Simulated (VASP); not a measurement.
# BAs in VASP: further runs

The runs below take BAs through relaxation of the atoms, with PBE+D3(BJ).

Program: VASP 6.6.1. These are calculated values, not measurements. Logs are shortened: lines on timing, memory, paths and dates and some standing lists are left out, and cuts for length are marked.

## Step 1: The cell of the first run

The cell holds a slab with vacuum, 2 atoms: a = 3.308 Å, b = 3.308 Å, c = 28.000 Å, α = 90.00°, β = 90.00°, γ = 120.00°.

## Step 2: Relaxation of the atoms, PBE+D3(BJ) (biaxial strain -0.020)

Input file INCAR:

```
  PREC = Accurate
  ENCUT = 450
  EDIFF = 1E-7
  ISMEAR = 0
  SIGMA = 0.02
  LREAL = False
  LASPH = True
  NELM = 120
  ALGO = Normal
  ISIF = 2
  LWAVE = False
  LCHARG = False
  LDIPOL = True
  IDIPOL = 3
  DIPOL = 0.5 0.5 0.500
  GGA = PE
  IVDW = 12
  IBRION = 2
  NSW = 60
  EDIFFG = -0.01
  GGA_COMPAT = False
  NELMIN = 4
  NELMDL = -8
```

Input file KPOINTS:

```
regular mesh
0
Gamma
  12 12 1
```

Input file POSCAR:

```
BAs
1.0
    3.3075535606      0.0000000000      0.0000000000
   -1.6537767803      2.8644254079      0.0000000000
    0.0000000000      0.0000000000     28.0000000000
B As
1 1
Direct
    0.3333333333      0.6666666667      0.5000000000
    0.6666666667      0.3333333333      0.5000000000
```

Potentials or basis: VASP PAW PBE potentials, release 64 (B, As).

On the command line:

```sh
$ cat potpaw_PBE.64/B/POTCAR potpaw_PBE.64/As/POTCAR > POTCAR
$ mpirun -np 1 vasp_std > vasp.out
```

OUTCAR:

```text
PREC = Accurate
   ENCUT = 450
   EDIFF = 1E-7
   ISMEAR = 0
   LREAL = False
   LASPH = True
   NELM = 120
   ISIF = 2
   GGA = PE
   IVDW = 12
   IBRION = 2
   NSW = 60
   EDIFFG = -0.01
   NELMIN = 4
   NELMDL = -8
 IVDW          = 12

 ion  position               nearest neighbor table
   1  0.333  0.667  0.500-   2 1.91   2 1.91   2 1.91
   2  0.667  0.333  0.500-   1 1.91   1 1.91   1 1.91

  LATTYP: Found a hexagonal cell.
 ALAT       =     3.3075535606
 C/A-ratio  =     8.4654713785

  Lattice vectors:

 A1 = (   3.3075535606,   0.0000000000,   0.0000000000)
 A2 = (  -1.6537767803,   2.8644254079,   0.0000000000)
 A3 = (   0.0000000000,   0.0000000000,  28.0000000000)

Analysis of symmetry for initial positions (statically):
=====================================================================
 Subroutine PRICEL returns:
 Original cell was already a primitive cell.

 Routine SETGRP: Setting up the symmetry group for a
 hexagonal supercell.

 Subroutine GETGRP returns: Found 12 space group operations
 (whereof 12 operations were pure point group operations)
 out of a pool of 24 trial point group operations.

The static configuration has the point symmetry D_3h.

Analysis of symmetry for dynamics (positions and initial velocities):
=====================================================================
 Subroutine PRICEL returns:
 Original cell was already a primitive cell.

 Routine SETGRP: Setting up the symmetry group for a
 hexagonal supercell.

 Subroutine GETGRP returns: Found 12 space group operations
 (whereof 12 operations were pure point group operations)
 out of a pool of 24 trial point group operations.

The dynamic configuration has the point symmetry D_3h.

 Subroutine INISYM returns: Found 12 space group operations
 (whereof 12 operations are pure point group operations),
 and found     1 'primitive' translations

----------------------------------------------------------------------------------------

                                     Primitive cell

  volume of cell :     265.2787

  direct lattice vectors                    reciprocal lattice vectors
     3.307553561  0.000000000  0.000000000     0.302338264  0.174555078  0.000000000
    -1.653776780  2.864425408  0.000000000     0.000000000  0.349110156  0.000000000
     0.000000000  0.000000000 28.000000000     0.000000000  0.000000000  0.035714286

  length of vectors
     3.307553561  3.307553561 28.000000000     0.349110156  0.349110156  0.035714286

  position of ions in fractional coordinates (direct lattice)
     0.333333333  0.666666667  0.500000000
     0.666666667  0.333333333  0.500000000

  ion indices of the primitive-cell ions
   primitive index   ion index
                 1           1
                 2           2

----------------------------------------------------------------------------------------

 KPOINTS: regular mesh

Automatic generation of k-mesh.
 Grid dimensions read from file:
 generate k-points for:   12   12    1

 Generating k-lattice:

  Cartesian coordinates                     Fractional coordinates (reciprocal lattice)
     0.025194855  0.014546256  0.000000000     0.083333333  0.000000000  0.000000000
     0.000000000  0.029092513  0.000000000     0.000000000  0.083333333  0.000000000
     0.000000000  0.000000000  0.035714286     0.000000000  0.000000000  1.000000000

  Length of vectors
     0.029092513  0.029092513  0.035714286

  Shift w.r.t. Gamma in fractional coordinates (k-lattice)
     0.000000000  0.000000000  0.000000000

 Subroutine IBZKPT returns following result:
 ===========================================

 Found     19 irreducible k-points:

 Following reciprocal coordinates:
            Coordinates               Weight
  0.000000  0.000000  0.000000      1.000000
  0.083333  0.000000  0.000000      6.000000
  0.166667  0.000000  0.000000      6.000000
  0.250000  0.000000  0.000000      6.000000
  0.333333  0.000000  0.000000      6.000000
  0.416667  0.000000  0.000000      6.000000
[... 11 lines left out ...]
  0.333333  0.250000  0.000000     12.000000
  0.333333  0.333333  0.000000      2.000000
   k-points           NKPTS =     19   k-points in BZ     NKDIM =     19   number of bands    NBANDS=      8
   number of dos      NEDOS =    301   number of ions     NIONS =      2
   total plane-waves  NPLWV = 112896
   dimension x,y,z NGX =    24 NGY =   24 NGZ =  196
   dimension x,y,z NGXF=    48 NGYF=   48 NGZF=  392
   ions per type =               1   1
   NGX,Y,Z   is equivalent  to a cutoff of  12.06, 12.06, 11.64 a.u.
   NGXF,Y,Z  is equivalent  to a cutoff of  24.13, 24.13, 23.27 a.u.
 SYSTEM =  unknown system
   PREC   = accura    normal or accurate (medium, high low for compatibility)
   ISTART =      0    job   : 0-new  1-cont  2-samecut
   ICHARG =      2    charge: 1-file 2-atom 10-const
   ISPIN  =      1    spin polarized calculation?
   LNONCOLLINEAR =      F non collinear calculations
   LSORBIT =      F    spin-orbit coupling
   LASPH  =      T    aspherical Exc in radial PAW
   ENCUT  =  450.0 eV  33.07 Ry    5.75 a.u.   5.72  5.72 48.43*2*pi/ulx,y,z
   NELM   =    120;   NELMIN=  4; NELMDL= -8     # of ELM steps
   EDIFF  = 0.1E-06   stopping-criterion for ELM
   LREAL  =      F    real-space projection
   EDIFFG = -.1E-01   stopping-criterion for IOM
   NSW    =     60    number of steps for IOM
   IBRION =      2    ionic relax: 0-MD 1-quasi-New 2-CG
   NFREE  =      1    steps in history (QN), initial steepest desc. (CG)
   ISIF   =      2    stress and relaxation
   ISYM   =      2    0-nonsym 1-usesym 2-fastsym
   POTIM  = 0.5000    time-step for ionic-motion
   TEBEG  =    0.0;   TEEND  =   0.0 temperature during run
   PSTRESS=    0.0 pullay stress
   NELECT =       8.0000    total number of electrons
   NUPDOWN=      -1.0000    fix difference up-down
   EMIN   =  10.00;   EMAX   =-10.00  energy-range for DOS
   EFERMI =   0.00;   METHOD = LEGACY
   ISMEAR =     0;   SIGMA  =   0.02  broadening in eV -4-tet -1-fermi 0-gaus
   EFERMI_NEDOS =   21; number of points for ismear=-14 and -15
   IALGO  =     38    algorithm
   IMIX   =      4    mixing-type and parameters
     AMIX     =   0.40;   BMIX     =  1.00
     AMIX_MAG =   1.60;   BMIX_MAG =  1.00
  volume/ion in A,a.u.               =     132.64       895.09
  Fermi-wavevector in a.u.,A,eV,Ry     =   0.509570  0.962948  3.532913  0.259662
  Thomas-Fermi vector in A             =   1.522145
   LORBIT       =      0    0 simple, 1 ext, 2 COOP (PROOUT), +10 PAW based schemes
   GGA     = PE    functional components
   LHFCALC =     F    Hartree Fock is set to
   AEXX    =    0.0000 exact exchange contribution
   IVDW    =    12    specifies the selected vdW correction
   LEPSILON=     F    determine dielectric tensor
   LRPA    =     F    only Hartree local field effects (RPA)
 conjugate gradient relaxation of ions
 non-spin polarized calculation
 Gauss-broadening in eV      SIGMA  =   0.02
  energy-cutoff  :      450.00
  volume of cell :      265.28
 maximum number of plane-waves:      5796
 NGX is ok and might be reduce to    24
   NGX = 11   NGY = 11   NGZ = 97

 dipolmoment           0.000000      0.000000      0.000000 electrons x Angstroem

 number of electron       8.0000001 magnetization

 dipolmoment           0.000000      0.000000     -0.000000 electrons x Angstroem

 Free energy of the ion-electron system (eV)
  ---------------------------------------------------
  ext. energy  EPLUGINS =         0.00000000
  ---------------------------------------------------
  free energy    TOTEN  =       -10.57820320 eV

  energy without entropy =      -10.57820320  energy(sigma->0) =      -10.57820320

 E-fermi :  -3.6030     XC(G=0):  -1.5671

 val. band max:       -3.7072879481   @ k =   0.3333   0.3333   0.0000
 cond. band min:      -3.0116506499   @ k =   0.3333   0.3333   0.0000
 fundamental gap:      0.6956372982
 Fermi energy:        -3.6030372130

 k-point     1 :       0.0000    0.0000    0.0000
  band No.  band energies     occupation
      1     -17.8945      2.00000
      2      -7.9300      2.00000
      3      -5.1768      2.00000
      4      -5.1768      2.00000
      5      -0.2063      0.00000
      6       0.8079      0.00000
      7       0.9064      0.00000
      8       1.1267      0.00000

 k-point     2 :       0.0833    0.0000    0.0000
  band No.  band energies     occupation
      1     -17.7925      2.00000
      2      -7.8147      2.00000
      3      -5.8116      2.00000
      4      -5.4054      2.00000
      5      -0.0841      0.00000
      6       0.7813      0.00000
      7       0.9316      0.00000
      8       1.2509      0.00000

 k-point     3 :       0.1667    0.0000    0.0000
  band No.  band energies     occupation
      1     -17.4899      2.00000
      2      -7.4717      2.00000
      3      -7.2254      2.00000
      4      -5.9320      2.00000
      5       0.2359      0.00000
      6       0.3731      0.00000
      7       1.2968      0.00000
      8       1.6321      0.00000
[... 155 lines left out ...]
 k-point    18 :       0.3333    0.2500    0.0000
  band No.  band energies     occupation
      1     -14.9538      2.00000
      2     -11.7207      2.00000
      3      -9.5901      2.00000
      4      -4.2572      2.00000
      5      -2.4910      0.00000
      6       2.6071      0.00000
      7       2.9819      0.00000
      8       4.1670      0.00000

 k-point    19 :       0.3333    0.3333    0.0000
  band No.  band energies     occupation
      1     -14.7492      2.00000
      2     -11.7669      2.00000
      3     -10.0057      2.00000
      4      -3.7073      2.00000
      5      -3.0117      0.00000
      6       2.6647      0.00000
      7       3.2612      0.00000
      8       4.9505      0.00000

------------------------ aborting loop because EDIFF is reached ----------------------------------------

 vacuum level on the upper side and lower side of the slab       (xc-potential included)        -0.013        -0.013

 Edisp (eV)   -0.27344

 E8    (eV) :    -0.1159

  FORCE on cell =-STRESS in cart. coord.  units (eV):
  Direction    XX          YY          ZZ          XY          YZ          ZX
  --------------------------------------------------------------------------------------
  -------------------------------------------------------------------------------------
  Total       2.39706     2.39706    -0.00486    -0.00000     0.00000     0.00000
  in kB      14.47727    14.47727    -0.02936    -0.00000     0.00000     0.00000
  external pressure =        9.64 kB  Pullay stress =        0.00 kB

 VOLUME and BASIS-vectors are now :
 -----------------------------------------------------------------------------
  energy-cutoff  :      450.00
  volume of cell :      265.28
      direct lattice vectors                 reciprocal lattice vectors
     3.307553561  0.000000000  0.000000000     0.302338264  0.174555078  0.000000000
    -1.653776780  2.864425408  0.000000000     0.000000000  0.349110156  0.000000000
     0.000000000  0.000000000 28.000000000     0.000000000  0.000000000  0.035714286

 POSITION                                       TOTAL-FORCE (eV/Angst)
 -----------------------------------------------------------------------------------
     -0.00000      1.90962     14.00000        -0.000000      0.000000      0.000000
      1.65378      0.95481     14.00000         0.000000     -0.000000      0.000000
 -----------------------------------------------------------------------------------
    total drift:                                0.000000     -0.000000      0.000000

  FREE ENERGIE OF THE ION-ELECTRON SYSTEM (eV)
  ---------------------------------------------------
  free  energy   TOTEN  =       -10.8516480611 eV

  energy  without entropy=      -10.8516480611  energy(sigma->0) =      -10.85164806

 reached required accuracy - stopping structural energy minimisation

 vacuum level on the upper side and lower side of the slab         1.064         1.064
```

Wall time 2.1 min (1 thread of Oxide Virtual Turin-like, shared host); peak memory 0.29 GiB.

Results:

```
Free energy                : -10.8516 eV
Band gap on the k mesh     : 0.70 eV
Dispersion energy per atom : -0.137 eV
```

Final structure:
```xyz
2
Lattice="3.3076 0.0000 0.0000 -1.6538 2.8644 0.0000 0.0000 0.0000 28.0000" Properties=species:S:1:pos:R:3 pbc="T T T"
B     0.0000    1.9096   14.0000
As    1.6538    0.9548   14.0000
```

Caveat: the cell differs from its parent crystal (biaxial strain -0.020); semilocal functionals underestimate gaps, and a narrow one can read as zero.

## Step 3: Relaxation of the atoms, PBE+D3(BJ) (biaxial strain +0.020)

Input file INCAR:

```
SYSTEM = BAs
PREC     = Accurate       ! precision mode
ENCUT    = 450            ! plane-wave cutoff, eV
EDIFF    = 1E-7           ! SCF threshold, eV
ISMEAR   = 0              ! smearing method
SIGMA    = 0.02           ! smearing width, eV
LREAL    = .FALSE.        ! projectors in reciprocal space
LASPH    = .TRUE.         ! aspherical terms in the spheres
NELM     = 120            ! most SCF steps
ALGO     = Normal         ! electronic algorithm
ISIF     = 2              ! what is computed and relaxed
LWAVE    = .FALSE.        ! write WAVECAR
LCHARG   = .FALSE.        ! write CHGCAR
LDIPOL   = .TRUE.       
IDIPOL   = 3            
DIPOL    = 0.5 0.5 0.500
GGA      = PE             ! functional
IVDW     = 12             ! dispersion correction
IBRION   = 2              ! ionic algorithm
NSW      = 60             ! ionic steps
EDIFFG   = -0.01          ! ionic threshold
GGA_COMPAT= .FALSE.      
NELMIN   = 4            
NELMDL   = -8
```

Input file KPOINTS:

```
regular mesh
0
G
  12 12 1
  0 0 0
```

Input file POSCAR:

```
BAs
1.0
    3.4425557468      0.0000000000      0.0000000000
   -1.7212778734      2.9813407306      0.0000000000
    0.0000000000      0.0000000000     28.0000000000
B As
1 1
Direct
    0.3333333333      0.6666666667      0.5000000000
    0.6666666667      0.3333333333      0.5000000000
```

Potentials or basis: VASP PAW PBE potentials, release 64 (B, As).

On the command line:

```sh
$ cat potpaw_PBE.64/B/POTCAR potpaw_PBE.64/As/POTCAR > POTCAR
$ mpirun -np 1 vasp_std > vasp.out
```

Wall time 1.7 min (1 thread of Oxide Virtual Turin-like, shared host); peak memory 0.31 GiB.

Results (log left out):

* Free energy: -10.8728 eV
* Band gap on the k mesh: 0.78 eV
* Dispersion energy per atom: -0.126 eV

Final structure:
```xyz
2
Lattice="3.4426 0.0000 0.0000 -1.7213 2.9813 0.0000 0.0000 0.0000 28.0000" Properties=species:S:1:pos:R:3 pbc="T T T"
B     0.0000    1.9876   14.0000
As    1.7213    0.9938   14.0000
```

Levels at points of the mesh, in eV from the valence-band top:
```
           k point  band 1  band 2  band 3  band 4  band 5  band 6  band 7  band 8
(0.00, 0.00, 0.00)  -13.55   -3.71   -1.57   -1.57    3.14    3.76    4.64    4.64
(0.50, 0.00, 0.00)  -11.29   -8.03   -3.52   -0.97    1.45    2.29    7.42    8.03
```

Caveat: the cell differs from its parent crystal (biaxial strain +0.020); semilocal functionals underestimate gaps, and a narrow one can read as zero.
